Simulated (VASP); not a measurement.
Wanted: the native input for a VASP 6.6.1 run.

| Quantity | Value |
| --- | --- |
| Task | molecular dynamics |
| Functional | PBE |
| Dispersion | D3(BJ) |
| Potentials or basis | VASP PAW PBE potentials, release 64 (W_sv, C) |
| Cutoff | 520 eV |
| k mesh | 2 × 2 × 2 |
| Occupations | fermi-dirac, width 0.17 eV |
| Spin | no spin polarisation |
| Dipole correction | no |
| Further INCAR settings | LREAL = Auto; ALGO = Normal; EDIFF = 1e-05; NBANDS = 86; ISYM = 0; IBRION = 0; POTIM = 1.0; NSW = 40 |

The structure of WC lies in POSCAR:

```
WC
1.0
   -3.0267750000     -5.2425280000      0.0000000000
    4.5401630000     -2.6212640000      0.0000000000
    0.0000000000      0.0000000000      5.9236370000
W C
8 8
Direct
    0.7439988900      0.4731576000     -0.0000316100
    0.7656896100      0.5221706500      0.4976114900
    0.4826713800     -0.0102248900     -0.0197203500
    0.4993122400     -0.0156179400      0.4891409100
    0.2521675500      0.5189783400      0.0047053300
    0.2372634400      0.4894013600      0.5032329000
    0.0068058500      0.0279659800      0.0142207000
    0.0111882900     -0.0130314800      0.5026097700
    0.4835699300      0.7039111500      0.2660153400
    0.5203895200      0.6547301500      0.7456405800
    0.2159896000      0.2064197000      0.2713820100
    0.3004577100      0.2039617500      0.7934982000
    0.0038365100      0.6610830400      0.2864978500
   -0.0176176300      0.6624265400      0.7684182200
    0.7300984100      0.1837200700      0.2485652800
    0.7770932700      0.1672898500      0.7459637200
```

One way to write it, as run:

INCAR

```
SYSTEM = WC
ALGO = Normal
EDIFF = 1E-5
ENCUT = 520
GGA = PE
IBRION = 0
ISIF = 2
ISMEAR = -1
ISYM = 0
IVDW = 12
LASPH = .True.
LCHARG = .False.
LREAL = Auto
LWAVE = .False.
MDALGO = 2
NBANDS = 86
NELM = 60
NELMIN = 4
NSW = 40
POTIM = 1.0
PREC = Accurate
RANDOM_SEED = 519405 0 0
SIGMA = 0.17
SMASS = 0
TEBEG = 1200.0
TEEND = 1200.0
```

KPOINTS

```
k-points
0
Gamma
  2 2 2
  0 0 0
```

Potentials or basis: VASP PAW PBE potentials, release 64 (W_sv, C).

Run with:

```sh
$ cat potpaw_PBE.64/W_sv/POTCAR potpaw_PBE.64/C/POTCAR > POTCAR
$ mpirun -np 1 vasp_std > vasp.out
```

Results of the run:

* Dispersion energy per atom: -0.406 eV

Caveat: the k points lie up to 0.60 Å⁻¹ apart.

Run time: 54 min on 1 thread of Oxide Virtual Turin-like Processor, with other jobs on the host, peak memory 0.44 GiB.
